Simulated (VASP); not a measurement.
# AgBiTeSe (C2/m) in VASP: notebook

Runs on AgBiTeSe. Level: PBEsol. Tasks: single point.

All numbers are computed with VASP 6.6.1; they aren't measurements. Logs are shortened: lines on timing, memory, paths and dates and some standing lists are left out, and cuts for length are marked.

## (1) The cell of the first run

The structure is monoclinic, space group C2/m (No. 12). The conventional cell has a = 5.933 Å, b = 5.953 Å, c = 6.292 Å, α = 90.00°, β = 90.27°, γ = 90.00°. Ag (site symmetry 2/m) has 4 Te at 2.97 to 2.98 Å and 2 Se at 3.15 Å within 3.9 Å. Within 3.9 Å of Bi (site symmetry 2/m) lie 4 Se at 2.97 to 2.98 Å and 2 Te at 3.15 Å. Te (site symmetry 2/m) has 4 Ag at 2.97 to 2.98 Å and 2 Bi at 3.15 Å within 3.9 Å. Se (site symmetry 2/m) has 4 Bi at 2.97 to 2.98 Å and 2 Ag at 3.15 Å within 3.9 Å.

## (2) Single point, PBEsol

Input file INCAR:

```
ALGO = Normal ; EDIFF = 1E-7
ENCUT = 520 ; GGA = PS
ISIF = 2 ; ISMEAR = -1
LASPH = T ; LCHARG = F
LREAL = F ; LWAVE = F
NBANDS = 27 ; NELM = 60
PREC = Accurate ; SIGMA = 0.05
```

Input file KPOINTS:

```
k-points
0
Gamma
  6 6 4
```

Input file POSCAR:

```
AgBiTeSe
1.0
    4.2021930000     -0.0070036550     -0.0070036550
   -0.0070036550      4.2021930000     -0.0070036550
   -0.0104870833     -0.0104870833      6.2922500000
Ag Bi Te Se
1 1 1 1
Direct
    0.0000000000      0.0000000000      0.0000000000
    0.5000000000      0.5000000000      0.5000000000
    0.5000000000      0.5000000000      0.0000000000
    0.0000000000      0.0000000000      0.5000000000
```

Potentials or basis: VASP PAW PBE potentials, release 64 (Ag, Bi_d, Te, Se).

On the command line:

```console
> cat potpaw_PBE.64/Ag/POTCAR potpaw_PBE.64/Bi_d/POTCAR potpaw_PBE.64/Te/POTCAR potpaw_PBE.64/Se/POTCAR > POTCAR
> mpirun -np 1 vasp_std > vasp.out
```

OUTCAR:

```text
EDIFF = 1E-7
   ENCUT = 520
   GGA = PS
   ISIF = 2
   ISMEAR = -1
   LASPH = T
   LREAL = F
   NELM = 60
   PREC = Accurate

 ion  position               nearest neighbor table
   1  0.000  0.000  0.000-   3 2.97   3 2.97   3 2.98   3 2.98   4 3.15   4 3.15
   2  0.500  0.500  0.500-   4 2.97   4 2.97   4 2.98   4 2.98   3 3.15   3 3.15
   3  0.500  0.500  0.000-   1 2.97   1 2.97   1 2.98   1 2.98   2 3.15   2 3.15
   4  0.000  0.000  0.500-   2 2.97   2 2.97   2 2.98   2 2.98   1 3.15   1 3.15

  LATTYP: Found a base centered monoclinic cell.
 ALAT       =     5.9329102037
 B/A-ratio  =     1.0033361018
 C/A-ratio  =     1.4542357463
 COS(beta)  =    -0.6842056258

  Lattice vectors:

 A1 = (  -4.2021930000,   0.0070036550,   0.0070036550)
 A2 = (   0.0070036550,  -4.2021930000,   0.0070036550)
 A3 = (   4.1847022617,   4.1847022617,   6.2782426900)

Analysis of symmetry for initial positions (statically):
=====================================================================
 Subroutine PRICEL returns:
 Original cell was already a primitive cell.

 Routine SETGRP: Setting up the symmetry group for a
 base centered monoclinic supercell.

 Subroutine GETGRP returns: Found  4 space group operations
 (whereof  4 operations were pure point group operations)
 out of a pool of  4 trial point group operations.

The static configuration has the point symmetry C_2h.

Analysis of symmetry for dynamics (positions and initial velocities):
=====================================================================
 Subroutine PRICEL returns:
 Original cell was already a primitive cell.

 Routine SETGRP: Setting up the symmetry group for a
 base centered monoclinic supercell.

 Subroutine GETGRP returns: Found  4 space group operations
 (whereof  4 operations were pure point group operations)
 out of a pool of  4 trial point group operations.

The dynamic configuration has the point symmetry C_2h.

 Subroutine INISYM returns: Found  4 space group operations
 (whereof  4 operations are pure point group operations),
 and found     1 'primitive' translations

----------------------------------------------------------------------------------------

                                     Primitive cell

  volume of cell :     111.1103

  direct lattice vectors                    reciprocal lattice vectors
     4.202193000 -0.007003655 -0.007003655     0.237972308  0.000397283  0.000397283
    -0.007003655  4.202193000 -0.007003655     0.000397283  0.237972308  0.000397283
    -0.010487083 -0.010487083  6.292250000     0.000265320  0.000265320  0.158926547

  length of vectors
     4.202204673  4.202204673  6.292267478     0.237972971  0.237972971  0.158926990

  position of ions in fractional coordinates (direct lattice)
     0.000000000  0.000000000  0.000000000
     0.500000000  0.500000000  0.500000000
     0.500000000  0.500000000  0.000000000
     0.000000000  0.000000000  0.500000000

  ion indices of the primitive-cell ions
   primitive index   ion index
                 1           1
                 2           2
                 3           3
                 4           4

----------------------------------------------------------------------------------------

 KPOINTS: k-points

Automatic generation of k-mesh.
 Grid dimensions read from file:
 generate k-points for:    6    6    4

 Generating k-lattice:

  Cartesian coordinates                     Fractional coordinates (reciprocal lattice)
     0.039662051  0.000066214  0.000066214     0.166666667 -0.000000000  0.000000000
     0.000066214  0.039662051  0.000066214    -0.000000000  0.166666667  0.000000000
     0.000066330  0.000066330  0.039731637     0.000000000  0.000000000  0.250000000

  Length of vectors
     0.039662162  0.039662162  0.039731747

  Shift w.r.t. Gamma in fractional coordinates (k-lattice)
     0.000000000  0.000000000  0.000000000

 Subroutine IBZKPT returns following result:
 ===========================================

 Found     47 irreducible k-points:

 Following reciprocal coordinates:
            Coordinates               Weight
  0.000000  0.000000  0.000000      1.000000
  0.166667  0.000000  0.000000      4.000000
  0.333333  0.000000  0.000000      4.000000
  0.500000  0.000000  0.000000      2.000000
  0.166667  0.166667  0.000000      2.000000
  0.333333  0.166667  0.000000      4.000000
[... 16 lines left out ...]
 -0.333333  0.166667  0.250000      4.000000
 -0.166667  0.166667  0.250000      4.000000
 [... further k-points ...]
   k-points           NKPTS =     47   k-points in BZ     NKDIM =     47   number of bands    NBANDS=     27
   number of dos      NEDOS =    301   number of ions     NIONS =      4
   total plane-waves  NPLWV =  49152
   dimension x,y,z NGX =    32 NGY =   32 NGZ =   48
   dimension x,y,z NGXF=    64 NGYF=   64 NGZF=   96
   ions per type =               1   1   1   1
   NGX,Y,Z   is equivalent  to a cutoff of  12.66, 12.66, 12.68 a.u.
   NGXF,Y,Z  is equivalent  to a cutoff of  25.32, 25.32, 25.36 a.u.
 SYSTEM =  unknown system
   PREC   = accura    normal or accurate (medium, high low for compatibility)
   ISTART =      0    job   : 0-new  1-cont  2-samecut
   ICHARG =      2    charge: 1-file 2-atom 10-const
   ISPIN  =      1    spin polarized calculation?
   LNONCOLLINEAR =      F non collinear calculations
   LSORBIT =      F    spin-orbit coupling
   LASPH  =      T    aspherical Exc in radial PAW
   ENCUT  =  520.0 eV  38.22 Ry    6.18 a.u.   7.81  7.81 11.70*2*pi/ulx,y,z
   NELM   =     60;   NELMIN=  2; NELMDL= -5     # of ELM steps
   EDIFF  = 0.1E-06   stopping-criterion for ELM
   LREAL  =      F    real-space projection
   EDIFFG = 0.1E-05   stopping-criterion for IOM
   NSW    =      0    number of steps for IOM
   IBRION =     -1    ionic relax: 0-MD 1-quasi-New 2-CG
   NFREE  =      0    steps in history (QN), initial steepest desc. (CG)
   ISIF   =      2    stress and relaxation
   ISYM   =      2    0-nonsym 1-usesym 2-fastsym
   POTIM  = 0.5000    time-step for ionic-motion
   TEBEG  =    0.0;   TEEND  =   0.0 temperature during run
   PSTRESS=    0.0 pullay stress
   NELECT =      38.0000    total number of electrons
   NUPDOWN=      -1.0000    fix difference up-down
   EMIN   =  10.00;   EMAX   =-10.00  energy-range for DOS
   EFERMI =   0.00;   METHOD = LEGACY
   ISMEAR =    -1;   SIGMA  =   0.05  broadening in eV -4-tet -1-fermi 0-gaus
   EFERMI_NEDOS =   21; number of points for ismear=-14 and -15
   IALGO  =     38    algorithm
   IMIX   =      4    mixing-type and parameters
     AMIX     =   0.40;   BMIX     =  1.00
     AMIX_MAG =   1.60;   BMIX_MAG =  1.00
  volume/ion in A,a.u.               =      27.78       187.45
  Fermi-wavevector in a.u.,A,eV,Ry     =   1.144857  2.163466 17.833123  1.310698
  Thomas-Fermi vector in A             =   2.281548
   LORBIT       =      0    0 simple, 1 ext, 2 COOP (PROOUT), +10 PAW based schemes
   GGA     = PS    functional components
   LHFCALC =     F    Hartree Fock is set to
   AEXX    =    0.0000 exact exchange contribution
   IVDW    =     0    specifies the selected vdW correction
   LEPSILON=     F    determine dielectric tensor
   LRPA    =     F    only Hartree local field effects (RPA)
 non-spin polarized calculation
  energy-cutoff  :      520.00
  volume of cell :      111.11
 maximum number of plane-waves:      3015
   NGX = 15   NGY = 15   NGZ = 23

 number of electron      38.0000007 magnetization

 Free energy of the ion-electron system (eV)
  ---------------------------------------------------
  ext. energy  EPLUGINS =         0.00000000
  ---------------------------------------------------
  free energy    TOTEN  =       -15.43143474 eV

  energy without entropy =      -15.42396457  energy(sigma->0) =      -15.42769966

 E-fermi :   5.7127     XC(G=0):  -9.9731

 val. band max:        5.6193606163   @ k =   0.5000  -0.0000   0.5000
 cond. band min:       5.7878196731   @ k =   0.3333   0.0000   0.0000
 fundamental gap:      0.1684590568
 Fermi energy:         5.7127403297

 k-point     1 :       0.0000    0.0000    0.0000
  band No.  band energies     occupation
      1     -17.6502      2.00000
      2     -17.6367      2.00000
      3     -17.5959      2.00000
      4     -17.5781      2.00000
      5     -17.5771      2.00000
      6      -8.5418      2.00000
[... 19 lines left out ...]
     26      12.4372      0.00000
     27      12.7191      0.00000

 k-point     2 :       0.1667    0.0000    0.0000
  band No.  band energies     occupation
      1     -17.6463      2.00000
      2     -17.6397      2.00000
      3     -17.5930      2.00000
      4     -17.5793      2.00000
      5     -17.5773      2.00000
      6      -8.3611      2.00000
[... 19 lines left out ...]
     26      12.5885      0.00000
     27      12.9641      0.00000

 k-point     3 :       0.3333    0.0000    0.0000
  band No.  band energies     occupation
      1     -17.6457      2.00000
      2     -17.6394      2.00000
      3     -17.5862      2.00000
      4     -17.5821      2.00000
      5     -17.5772      2.00000
      6      -7.8586      2.00000
[... 19 lines left out ...]
     26      12.3973      0.00000
     27      12.9030      0.00000

 k-point     4 :       0.5000    0.0000    0.0000
  band No.  band energies     occupation
      1     -17.6486      2.00000
      2     -17.6363      2.00000
      3     -17.5836      2.00000
      4     -17.5823      2.00000
      5     -17.5771      2.00000
      6      -7.3882      2.00000
[... 19 lines left out ...]
     26      11.5207      0.00000
     27      13.3834      0.00000
[... 516 lines left out ...]
      4     -17.5809      2.00000
      5     -17.5785      2.00000
      6      -7.2765      2.00000
[... 19 lines left out ...]
     26      12.2868      0.00000
     27      12.5791      0.00000

 k-point    23 :      -0.3333    0.1667    0.2500
  band No.  band energies     occupation
      1     -17.6503      2.00000
      2     -17.6345      2.00000
      3     -17.5843      2.00000
      4     -17.5820      2.00000
      5     -17.5786      2.00000
      6      -7.6792      2.00000
[... 19 lines left out ...]
     26      11.6222      0.00000
     27      12.7111      0.00000

 k-point    24 :      -0.1667    0.1667    0.2500
  band No.  band energies     occupation
      1     -17.6433      2.00000
      2     -17.6421      2.00000
      3     -17.5902      2.00000
      4     -17.5796      2.00000
      5     -17.5784      2.00000
      6      -8.1463      2.00000
[... 19 lines left out ...]
     26      11.5807      0.00000
     27      12.2537      0.00000

 [... further k-points ...]
[... 5 lines left out ...]
  --------------------------------------------------------------------------------------
  -------------------------------------------------------------------------------------
  Total       -2.8525662     -2.8525662     -1.1034185      0.1134085      0.0290971      0.0290972
  in kB      -41.1331504    -41.1331504    -15.9109643      1.6353166      0.4195717      0.4195724
  external PRESSURE =     -32.7257550 kB  Pullay stress =       0.0000000 kB

 VOLUME and BASIS-vectors are now :
 -----------------------------------------------------------------------------
  energy-cutoff  :      520.00
  volume of cell :      111.11
      direct lattice vectors                 reciprocal lattice vectors
     4.202193000 -0.007003655 -0.007003655     0.237972308  0.000397283  0.000397283
    -0.007003655  4.202193000 -0.007003655     0.000397283  0.237972308  0.000397283
    -0.010487083 -0.010487083  6.292250000     0.000265320  0.000265320  0.158926547

 POSITION                                       TOTAL-FORCE (eV/Angst)
 -----------------------------------------------------------------------------------
      0.00000      0.00000      0.00000         0.000000      0.000000      0.000000
      2.09235      2.09235      3.13912        -0.000000     -0.000000      0.000000
      2.09759      2.09759     -0.00700        -0.000000      0.000000      0.000000
     -0.00524     -0.00524      3.14613         0.000000      0.000000      0.000000
 -----------------------------------------------------------------------------------
    total drift:                                0.000000      0.000000     -0.000000

  FREE ENERGIE OF THE ION-ELECTRON SYSTEM (eV)
  ---------------------------------------------------
  free  energy   TOTEN  =       -15.4314347421 eV

  energy  without entropy=      -15.4239645721  energy(sigma->0) =      -15.42769966
```

It took 44 s on 1 thread of Intel Xeon 6975P-C (Granite Rapids), shared host; peak memory 0.32 GiB.

Results:

```
Free energy            : -15.4314 eV
Pressure               : -3.3 GPa
Band gap on the k mesh : zero (band 19 reaches 5.97 eV, above the bottom of band 20 at 5.35 eV)
```

Levels at points of the mesh, in eV from the Fermi level:
```tsv
k point	band 17	band 18	band 19	band 20	band 21	band 22
(0.00, 0.00, 0.00)	-1.32	-1.00	-0.98	0.96	3.53	3.74
(0.50, 0.00, 0.00)	-2.11	-1.42	-0.44	-0.36	1.41	4.04
(0.50, 0.50, 0.00)	-2.82	-2.82	-2.33	0.13	3.74	3.76
(0.00, 0.00, 0.50)	-1.68	-1.22	-1.19	0.13	3.11	3.52
(0.50, 0.00, 0.50)	-0.78	-0.41	-0.39	-0.31	-0.09	0.85
(0.50, 0.50, 0.50)	-3.23	-2.32	-0.76	0.29	2.12	4.48
```

Caveat: the PAW data sets were made with another functional, which shifts forces and pressure a little; spin-orbit coupling is left out, which moves the levels of the heavy elements.

## (3) Single point, PBEsol

Input file INCAR:

```
ALGO     = Normal         # electronic algorithm
EDIFF    = 1E-6           # SCF threshold, eV
ENCUT    = 520            # plane-wave cutoff, eV
GGA      = PS             # functional
ISIF     = 2              # what is computed and relaxed
ISMEAR   = -1             # smearing method
LASPH    = True           # aspherical terms in the spheres
LCHARG   = False          # write CHGCAR
LREAL    = False          # projectors in reciprocal space
LWAVE    = False          # write WAVECAR
NBANDS   = 27             # bands
NELM     = 80             # most SCF steps
PREC     = Accurate       # precision mode
SIGMA    = 0.05           # smearing width, eV
```

KPOINTS is that of step 2.

Input file POSCAR:

```
AgBiTeSe
1.0
    4.2021930000      0.0070036550      0.0070036550
    0.0070036550      4.2021930000      0.0070036550
    0.0104870833      0.0104870833      6.2922500000
Ag Bi Te Se
1 1 1 1
Direct
    0.0000000000      0.0000000000      0.0000000000
    0.5000000000      0.5000000000      0.5000000000
    0.5000000000      0.5000000000      0.0000000000
    0.0000000000      0.0000000000      0.5000000000
```

Potentials or basis: VASP PAW PBE potentials, release 64 (Ag, Bi_d, Te, Se).

On the command line:

```console
> cat potpaw_PBE.64/Ag/POTCAR potpaw_PBE.64/Bi_d/POTCAR potpaw_PBE.64/Te/POTCAR potpaw_PBE.64/Se/POTCAR > POTCAR
> mpirun -np 1 vasp_std > vasp.out
```

Wall time 39 s (1 thread of Intel Xeon 6975P-C (Granite Rapids), shared host); peak memory 0.33 GiB.

The run converged. Its results:

```yaml
Free_energy: -15.4314 eV
Pressure: -3.3 GPa
Band_gap_on_the_k_mesh: zero (band 19 reaches 5.97 eV, above the bottom of band 20 at 5.35 eV)
```

Stress tensor (GPa, compression positive):
```
-4.11 -0.16 -0.04
-0.16 -4.11 -0.04
-0.04 -0.04 -1.59
```

Levels at points of the mesh, in eV from the Fermi level:
```tsv
k point	band 17	band 18	band 19	band 20	band 21	band 22
(0.00, 0.00, 0.00)	-1.32	-1.00	-0.97	0.96	3.53	3.74
(0.50, 0.00, 0.00)	-2.11	-1.42	-0.44	-0.36	1.41	4.04
(0.50, 0.50, 0.00)	-2.82	-2.82	-2.33	0.13	3.74	3.76
(0.00, 0.00, 0.50)	-1.68	-1.22	-1.19	0.13	3.11	3.52
(0.50, 0.00, 0.50)	-0.78	-0.41	-0.39	-0.31	-0.09	0.85
(0.50, 0.50, 0.50)	-3.23	-2.32	-0.76	0.29	2.12	4.48
```

Caveat: the PAW data sets were made with another functional, which shifts forces and pressure a little; spin-orbit coupling is left out, which moves the levels of the heavy elements.

## (4) Single point, PBEsol

Input file INCAR:

```
SYSTEM = AgBiTeSe
PREC = Accurate
ENCUT = 520
EDIFF = 1E-7
ISMEAR = -1
SIGMA = 0.05
LREAL = .False.
LASPH = .True.
NELM = 80
ALGO = Normal
ISIF = 2
LWAVE = .False.
LCHARG = .True.
GGA = PS
LELF = .True.
LVHAR = .True.
NBANDS = 27
```

Input file KPOINTS:

```
regular mesh
0
Gamma
  6 6 4
  0 0 0
```

Input file POSCAR:

```
AgBiTeSe
1.0
    4.2021930000      0.0140073100      0.0140073100
    0.0140073100      4.2021930000      0.0140073100
    0.0209741667      0.0209741667      6.2922500000
Ag Bi Te Se
1 1 1 1
Direct
    0.0000000000      0.0000000000      0.0000000000
    0.5000000000      0.5000000000      0.5000000000
    0.5000000000      0.5000000000      0.0000000000
    0.0000000000      0.0000000000      0.5000000000
```

On the command line:

```console
> cat potpaw_PBE.64/Ag/POTCAR potpaw_PBE.64/Bi_d/POTCAR potpaw_PBE.64/Te/POTCAR potpaw_PBE.64/Se/POTCAR > POTCAR
> mpirun -np 1 vasp_std > vasp.out
```

Wall time 46 s (1 thread of Intel Xeon 6975P-C (Granite Rapids), shared host); peak memory 0.32 GiB.

The run converged. Its results:

- Free energy: -15.4306 eV
- Pressure: -3.3 GPa
- Band gap on the k mesh: zero (band 19 reaches 5.97 eV, above the bottom of band 20 at 5.36 eV)

Stress tensor (GPa, compression positive):
```
-4.11 -0.33 -0.08
-0.33 -4.11 -0.08
-0.08 -0.08 -1.59
```

Levels at points of the mesh, in eV from the Fermi level:
```csv
k point,band 16,band 17,band 18,band 19,band 20,band 21,band 22,band 23
"(0.00, 0.00, 0.00)",-3.46,-1.32,-1.01,-0.96,0.96,3.53,3.70,3.87
"(0.50, 0.00, 0.00)",-2.73,-2.11,-1.42,-0.44,-0.35,1.41,4.04,4.38
"(0.50, 0.50, 0.00)",-3.21,-2.82,-2.82,-2.33,0.13,3.73,3.77,4.60
"(0.00, 0.00, 0.50)",-2.13,-1.68,-1.23,-1.18,0.13,3.11,3.48,3.65
"(0.50, 0.00, 0.50)",-1.67,-0.78,-0.41,-0.39,-0.31,-0.09,0.85,3.66
"(0.50, 0.50, 0.50)",-3.24,-3.23,-2.32,-0.76,0.29,2.12,4.46,4.55
```

Caveat: the PAW data sets were made with another functional, which shifts forces and pressure a little; spin-orbit coupling is left out, which moves the levels of the heavy elements.

[end of part 1 of 2]
